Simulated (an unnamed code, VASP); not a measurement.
## CoSi54: VASP beside the unnamed code

```
Si Co
1.0
    -8.20514    0.00000    8.20514
    -8.20514   -8.20514    0.00000
     0.00000   -8.20514    8.20514
Si Co
54 1
Cartesian
  -9.5718 -9.5745 4.0932
  -6.8336 -6.8368 4.0929
  -4.1002 -4.1030 4.1026
  -9.5717 -12.3166 6.8366
  -6.8353 -9.5729 6.8373
  -4.0918 -6.8371 6.8366
  -9.5942 -15.0197 9.5953
  -6.8339 -12.3165 9.5736
  -4.0914 -9.5741 9.5736
  -12.3143 -9.5741 6.8369
  -9.5701 -6.8385 6.8373
  -6.8341 -4.0944 6.8367
  -12.3051 -12.3086 9.5634
  -9.5702 -9.5729 9.5729
  -6.8353 -6.8384 9.5730
  -12.3052 -15.0527 12.3079
  -9.5609 -12.3085 12.3074
  -6.8338 -9.5744 12.3172
  -15.0152 -9.5984 9.5971
  -12.3140 -6.8373 9.5734
  -9.5713 -4.0943 9.5736
  -15.0496 -12.3088 12.3083
  -12.3051 -9.5640 12.3078
  -9.5719 -6.8368 12.3173
  -15.0164 -15.0192 15.0199
  -12.3053 -12.3085 15.0521
  -9.5949 -9.5974 15.0191
  -2.7351 -2.7380 2.7368
  -8.2024 -8.2062 2.7228
  -5.4650 -5.4681 2.7366
  -2.7354 -5.4682 5.4684
  -8.2047 -10.9395 5.4710
  -5.4689 -8.2038 5.4707
  -2.7211 -8.2057 8.2048
  -8.2027 -13.6873 8.2052
  -5.4687 -10.9393 8.2066
  -5.4653 -2.7379 5.4683
  -10.9367 -8.2077 5.4711
  -8.2007 -5.4720 5.4709
  -5.4691 -5.4719 8.2036
  -10.9368 -10.9393 8.2037
  -8.2026 -8.2057 8.2052
  -5.4688 -8.2076 10.9394
  -10.9496 -13.6643 10.9521
  -8.2008 -10.9393 10.9393
  -8.2025 -2.7235 8.2052
  -13.6851 -8.2059 8.2055
  -10.9364 -5.4720 8.2067
  -8.2047 -5.4719 10.9395
  -13.6602 -10.9537 10.9530
  -10.9367 -8.2037 10.9393
  -8.2029 -8.2059 13.6875
  -13.6608 -13.6644 13.6636
  -10.9498 -10.9532 13.6630
  0.0049 -0.0035 0.0005
```

Alike in both runs: functional PBE; k mesh 2 × 2 × 2; occupations gaussian, width 0.02 eV; collinear spin.

The unnamed code relaxed the structure, and its values are those at the end. VASP's run is a single point on that final structure, the one shown.

|  | VASP | unnamed code |
| --- | --- | --- |
| version | VASP 6.6.1 | unnamed code |
| potentials or method | VASP PAW PBE potentials, release 64 (Si, Co) | scalar-relativistic, plane waves, PAW |
| plane-wave cutoff (eV) | 520 | 420 |
| valence electrons in the cell | 225 | 233 |

The unnamed code gave:

* gap on the k mesh at the Fermi level (eV): none
* net moment per atom (μB): 0.02
* size of the moment on the site where the two differ most (μB): 0.90

What did VASP give for the same quantities?

gap on the k mesh at the Fermi level (eV): none; net moment per atom (μB): 0.02; size of the moment on the site where the two differ most (μB): 0.89.

Site moments also hang on the region over which each program counts them. A gap of «none» marks a metal or a gap that the smearing closes. With one functional, cell and mesh, what is left measures potentials, basis and numerics. VASP's potentials hold 225 valence electrons a cell and the unnamed code's 233, so a difference there can come from the potentials and not from the codes.

Time and hardware:

- unnamed code: 11 min of wall time on 8 threads of an AMD EPYC 7R43 (Zen 3), started by `dft run input.yaml --threads 8 --pin off --max-ram 20480MiB --backend cpu --events-out ev --progress --plain --runs-dir out`.

Each time is that of a single run on a shared host, so it is rough. The unnamed code's time covers its whole relaxation, of 7 steps. The unnamed code was a development build. These times show the scale of the cost.
